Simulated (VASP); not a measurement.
A run of VASP 6.6.1 is set up as follows.

INCAR

```
  ALGO = Normal
  EDIFF = 1E-7
  ENCUT = 520
  GGA = PS
  ISIF = 2
  ISMEAR = 1
  LASPH = True
  LCHARG = False
  LREAL = False
  LWAVE = False
  NBANDS = 32
  NELM = 100
  PREC = Accurate
  SIGMA = 0.01
```

Contents of KPOINTS:

```
k-points
0
Gamma
  12 12 12
```

File POSCAR:

```
VN2
1.0
   -2.1507500000      2.1507500000      2.4913500000
    2.1507500000     -2.1507500000      2.4913500000
    2.1507500000      2.1507500000     -2.4913500000
V N
2 4
Direct
    0.2500000000      0.2500000000      0.0000000000
    0.7500000000      0.7500000000      0.0000000000
    0.1151000000      0.6151000000      0.7302000000
    0.6151000000      0.8849000000      0.5000000000
    0.8849000000      0.3849000000      0.2698000000
    0.3849000000      0.1151000000      0.5000000000
```

Potentials or basis: VASP PAW PBE potentials, release 64 (V_sv, N).

Command:

```console
$ cat potpaw_PBE.64/V_sv/POTCAR potpaw_PBE.64/N/POTCAR > POTCAR
$ mpirun -np 1 vasp_std > vasp.out
```

(1) Estimate the pressure.

(2) Predict the largest force.

(3) Predict the band gap on the k mesh.

Results:

(1) -10.9 GPa.

(2) 0.385 eV/Å.

(3) zero (bands 23 and 24 overlap by 0.36 eV).

Caveat: the cell stands under tension; the PAW data sets were made with another functional, which shifts forces and pressure a little; the run has no spin polarisation.

Time and hardware: the PBEsol single point behind this (6 atoms in its input) took 8.2 min on one MPI rank of Intel Xeon 8259CL. The host was shared with other jobs, which can slow a run.
